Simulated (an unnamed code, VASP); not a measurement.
SnH2Br2: VASP beside the unnamed code

File INCAR:

```
ALGO = Normal
EDIFF = 1E-6
EDIFFG = -0.04
ENCUT = 600
GGA = PE
IBRION = 2
ISIF = 3
ISMEAR = 0
LASPH = True
LCHARG = False
LREAL = False
LWAVE = False
NELM = 100
NSW = 90
PREC = Accurate
SIGMA = 0.1
```

File KPOINTS:

```
k-points
0
Gamma
  6 6 4
```

The input POSCAR:

```
SnH2Br2
1.0
    5.1478447900      0.0000000000      0.0000000000
   -2.5739224000      4.4581643600      0.0000000000
    0.0000000000      0.0000000000      5.0094827100
Sn H Br
1 2 2
Direct
    0.0000000000      0.0000000000      0.0000000000
    0.0000000000      0.0000000000      0.3794000100
    0.0000000000      0.0000000000      0.6205999900
    0.3333333300      0.6666666700      0.2757999900
    0.6666666700      0.3333333300      0.7242000100
```

Input for the unnamed code:

```yaml
crystal:
  lattice:
    - [5.14784479, 0.0, 0.0]
    - [-2.5739224, 4.45816436, 0.0]
    - [0.0, 0.0, 5.00948271]
  atoms:
    - { symbol: Sn, position: [0.0, 0.0, 0.0] }
    - { symbol: H, position: [0.0, 0.0, 0.37940001] }
    - { symbol: H, position: [0.0, 0.0, 0.62059999] }
    - { symbol: Br, position: [0.33333333, 0.66666667, 0.27579999] }
    - { symbol: Br, position: [0.66666667, 0.33333333, 0.72420001] }
basis:
  ecutwfc: 420
kpoints:
  mp_grid: { grid: [6, 6, 4] }
hamiltonian:
  xc: pbe
scf:
  occupations: { method: gaussian, width: 0.1 }
  lower_state_search: "off"
output:
  forces: true
  stress: true
  eigenvalues: true
relax:
  adjacent_minimum: "off"
  f_tol: 0.04
  max_steps: 70
  cell: { stress_tol: 0.4 }
```

Change from the starting cell: species swapped into the Rb2PtC2 type (P-3m1, No. 164).

Alike in both runs: task relaxation of cell and atoms; functional PBE; k mesh 6 × 6 × 4; occupations gaussian, width 0.1 eV; no spin polarisation.

|  | VASP | unnamed code |
| --- | --- | --- |
| version | VASP 6.6.1 | unnamed code |
| potentials or method | VASP PAW PBE potentials, release 64 (Sn_d, H, Br), cutoff 600 eV | scalar-relativistic, plane waves, PAW |
| valence electrons in the cell | 30 | 30 |

The unnamed code gave:

| Quantity | Value |
| --- | --- |
| gap on the k mesh at the Fermi level, each at its own relaxed structure (eV) | 2.09 |
| relaxed volume (Å³/atom) | 30.77 |
| relaxed length of the cell vector where the two differ most in proportion (Å) | 9.167 |

Q: Estimate VASP's values.

A: gap on the k mesh at the Fermi level, each at its own relaxed structure (eV): 1.86; relaxed volume (Å³/atom): 27.33; relaxed length of the cell vector where the two differ most in proportion (Å): 7.987.

One of these differences is far larger than is usual between the two programs; its cause wasn't traced.

Noted on VASP's run: the volume moved by over 15 %.

Time and hardware:

|  | VASP | unnamed code |
| --- | --- | --- |
| wall time | not given | 115 s |
| run on | 1 core | 1 thread |
| processor | Intel Xeon 6975P-C (Granite Rapids) | Arm Neoverse V1 |
| launch command | `mpirun -np 1 vasp_std > vasp.out` | `dft run input.yaml --threads 1 --pin off --max-ram 2560MiB --backend cpu --events-out ev --progress --plain --runs-dir out` |

Each time is that of a single run on a host shared with other jobs, which can slow it. The unnamed code's time covers its whole relaxation, of 27 steps. The unnamed code was a development build. These times show the scale of the cost.
